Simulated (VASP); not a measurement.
Write the native input for VASP 6.6.1 that does the following.

```yaml
Task: single point
Functional: LDA
Potentials_or_basis: VASP PAW LDA potentials, release 64 (Zr_sv, Os)
Cutoff: 520 eV
k_mesh: 14 × 14 × 14
Occupations: gaussian, width 0.15 eV
Spin: no spin polarisation
Dipole_correction: no
Further_INCAR_settings: ALGO = Fast; EDIFF = 1e-06; NBANDS = 26
```

The structure of ZrOs3 lies in POSCAR:

```
ZrOs3
1.0
    4.1182778121     -0.8236555624     -0.8236555624
   -0.8236555624      4.1182778121     -0.8236555624
   -0.8236555624     -0.8236555624      4.1182778121
Zr Os
1 3
Direct
    0.0000000000      0.0000000000      0.0000000000
    0.5000000000      0.5000000000      0.0000000000
    0.5000000000      0.0000000000      0.5000000000
    0.0000000000      0.5000000000      0.5000000000
```

This cell differs from its parent crystal: ratio of the length along [111] to the lengths across it x 0.5, volume and fractional coordinates fixed.

These files were run (other wordings do the same):

INCAR

```
SYSTEM = ZrOs3
PREC = Accurate
ENCUT = 520
EDIFF = 1E-6
ISMEAR = 0
SIGMA = 0.15
LREAL = .False.
LASPH = .True.
NELM = 80
ALGO = Fast
ISIF = 2
LWAVE = .False.
LCHARG = .False.
GGA = CA
NBANDS = 26
```

KPOINTS

```
Automatic mesh
0
Gamma
  14 14 14
  0 0 0
```

Potentials or basis: VASP PAW LDA potentials, release 64 (Zr_sv, Os).

Command:

```console
$ cat potpaw_LDA.64/Zr_sv/POTCAR potpaw_LDA.64/Os/POTCAR > POTCAR
$ mpirun -np 1 vasp_std > vasp.out
```

Results of the run:

The pressure is 42.8 GPa. The band gap on the k mesh is zero (bands 18 and 19 overlap by 1.85 eV).

Caveat: the cell stands under pressure; spin-orbit coupling is left out, which moves the levels of the heavy elements.

Run time: 110 s on 1 thread of AMD EPYC 9R45 96-Core Processor (Zen 5), with other jobs on the host, peak memory 0.24 GiB.
